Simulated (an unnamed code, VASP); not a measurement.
# Tl12H in VASP and in the unnamed code

```
Tl H
1.0
     6.92000    0.00000    0.00000
    -5.19000    8.98934    0.00000
     0.00000    0.00000    5.53254
Tl H
12 1
Direct
  0.99310 0.99857 0.00687
  0.17023 0.22719 0.49438
  0.99980 0.33399 0.98852
  0.17324 0.56194 0.49687
  0.00193 0.66659 0.99399
  0.15499 0.88198 0.49582
  0.49476 0.99490 0.00763
  0.67501 0.22431 0.49482
  0.50959 0.33915 0.00654
  0.66403 0.55445 0.50806
  0.49729 0.66251 0.00478
  0.66700 0.88943 0.51219
  0.33549 0.11171 0.72877
```

Alike in both runs: functional PBEsol; k mesh 3 × 2 × 3; occupations fermi-dirac, width 0.15 eV; no spin polarisation.

The unnamed code relaxed the structure, and its values are those at the end. VASP's run is a single point on that final structure, the one shown.

```csv
,VASP,unnamed code
version,VASP 6.6.1,unnamed code
potentials or method,"VASP PAW PBE potentials, release 64 (Tl_d, H)","scalar-relativistic, plane waves, PAW"
plane-wave cutoff (eV),520,420
valence electrons in the cell,157,157
```

```tsv
	VASP	unnamed code	unnamed code less VASP
rms of the force components (eV/Å)	0.007	0.007	+0.0001
```

VASP's potentials were made for PBE, not for PBEsol.

The k mesh is coarse, so the values compare programs but aren't converged. Spin-orbit coupling is off throughout.

How long it took:

|  | VASP | unnamed code |
| --- | --- | --- |
| wall time | not given | 32 s |
| run on | 1 core | 4 threads |
| processor | Intel Xeon Platinum 8259CL (Skylake/Cascade Lake) | Intel Xeon Platinum 8375C (Ice Lake) |
| launch command | `mpirun -np 1 vasp_std > vasp.out` | `dft run input.yaml --threads 4 --pin off --max-ram 10240MiB --backend cpu --events-out ev --progress --plain --runs-dir out` |

Each run was timed once on a shared host, so it is rough. The unnamed code's time covers its whole relaxation, of 9 steps. The unnamed code was a development build.
